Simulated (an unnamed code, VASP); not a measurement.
# Two plane-wave programs on HfO2

INCAR

```
  PREC = Accurate
  ENCUT = 520
  EDIFF = 1E-7
  ISMEAR = 0
  SIGMA = 0.02
  LREAL = False
  LASPH = True
  NELM = 80
  ALGO = Normal
  ISIF = 2
  LWAVE = False
  LCHARG = True
  GGA = PS
  LELF = True
  LVHAR = True
  NBANDS = 56
```

File KPOINTS:

```
Automatic mesh
0
Gamma
  6 6 6
```

POSCAR

```
HfO2
1.0
    5.1608408603      0.0000000000     -0.0153390565
    0.0000000000      5.2121898780      0.0000000000
   -0.8814769846      0.0000000000      5.2787237357
Hf O
4 8
Direct
    0.2757243756      0.0428613283      0.2084023814
    0.7242756244      0.5428613283      0.2915976186
    0.7242756244      0.9571386717      0.7915976186
    0.2757243756      0.4571386717      0.7084023814
    0.4491331770      0.7572235639      0.4767005020
    0.5508668230      0.2572235639      0.0232994980
    0.5508668230      0.2427764361      0.5232994980
    0.4491331770      0.7427764361      0.9767005020
    0.0672019315      0.3287421741      0.3483696704
    0.9327980685      0.8287421741      0.1516303296
    0.9327980685      0.6712578259      0.6516303296
    0.0672019315      0.1712578259      0.8483696704
```

Input for the unnamed code:

```yaml
crystal:
  lattice:
    - [5.1608408603, 0.0, -0.0153390565]
    - [0.0, 5.212189878, 0.0]
    - [-0.8814769846, 0.0, 5.2787237357]
  atoms:
    - { symbol: Hf, position: [0.2757243756, 0.0428613283, 0.2084023814] }
    - { symbol: Hf, position: [0.7242756244, 0.5428613283, 0.2915976186] }
    - { symbol: Hf, position: [0.7242756244, 0.9571386717, 0.7915976186] }
    - { symbol: Hf, position: [0.2757243756, 0.4571386717, 0.7084023814] }
    - { symbol: O, position: [0.449133177, 0.7572235639, 0.476700502] }
    - { symbol: O, position: [0.550866823, 0.2572235639, 0.023299498] }
    - { symbol: O, position: [0.550866823, 0.2427764361, 0.523299498] }
    - { symbol: O, position: [0.449133177, 0.7427764361, 0.976700502] }
    - { symbol: O, position: [0.0672019315, 0.3287421741, 0.3483696704] }
    - { symbol: O, position: [0.9327980685, 0.8287421741, 0.1516303296] }
    - { symbol: O, position: [0.9327980685, 0.6712578259, 0.6516303296] }
    - { symbol: O, position: [0.0672019315, 0.1712578259, 0.8483696704] }
basis:
  ecutwfc: 420
kpoints:
  mp_grid: { grid: [6, 6, 6] }
  band_path:
    path:
      - [0.0, 0.0, 0.0]
      - [0.0, 0.5, 0.0]
      - [0.0, 0.5, 0.5]
      - [0.0, 0.0, 0.5]
      - [0.0, 0.0, 0.0]
      - [-0.5, 0.0, 0.5]
      - [-0.5, 0.5, 0.5]
      - [0.0, 0.5, 0.0]
      - [-0.5, 0.5, 0.0]
      - [-0.5, 0.0, 0.0]
      - [0.0, 0.0, 0.0]
    npoints: 10
hamiltonian:
  xc: pbesol
scf:
  occupations: { method: gaussian, width: 0.02 }
  n_extra_bands: 30
output:
  forces: true
  stress: true
  eigenvalues: true
  populations: true
  dos: { projected: true, de: 0.02, nscf_kmesh: { grid: [9, 9, 9] } }
  bader: false
  write_density: true
  write_potential: true
  elf: true
  volumetric_format: npy
```

Alike in both runs: task single point; functional PBEsol; k mesh 6 × 6 × 6; occupations gaussian, width 0.02 eV; no spin polarisation.

```csv
,VASP,unnamed code
version,VASP 6.6.1,unnamed code
potentials or method,"VASP PAW PBE potentials, release 64 (Hf_pv, O)","scalar-relativistic, plane waves, PAW"
plane-wave cutoff (eV),520,420
valence electrons in the cell,88,152
```

The unnamed code gave:

| Item | Value |
| --- | --- |
| gap on the k mesh at the Fermi level (eV) | 3.93 |
| least direct gap on the mesh (eV) | 4.02 |
| pressure (GPa) | -7.1 |
| traceless stress, the component that is largest in VASP (GPa) | -0.42 |
| rms of the force components (eV/Å) | 0.041 |

Task: What did VASP give for the same quantities?

Result: gap on the k mesh at the Fermi level (eV): 3.90; least direct gap on the mesh (eV): 3.98; pressure (GPa): -10.0; traceless stress, the component that is largest in VASP (GPa): -0.59; rms of the force components (eV/Å): 0.069.

VASP's potentials were made for PBE, not for PBEsol. Atom by atom the forces differ by 0.031 eV/Å (rms over components). With one functional, cell and mesh, what is left measures potentials, basis and numerics. VASP's potentials hold 88 valence electrons a cell and the unnamed code's 152, so a difference there can come from the potentials and not from the codes.

Neither program's run includes spin-orbit coupling.

Run times:

|  | unnamed code | VASP |
| --- | --- | --- |
| wall time | 134 s | not given |
| run on | 4 threads | 1 core |
| processor | Intel Xeon at 2.5 GHz (Skylake/Cascade Lake) | Intel Xeon 8259CL |
| launch command | `dft run input.yaml --threads 4 --pin off --max-ram 10240MiB --backend cpu --events-out ev --progress --plain --runs-dir out` | `mpirun -np 1 vasp_std > vasp.out` |

Each run was timed once on a host shared with other jobs, which can slow it. A run may also have computed things that aren't shown. The unnamed code was a development build.
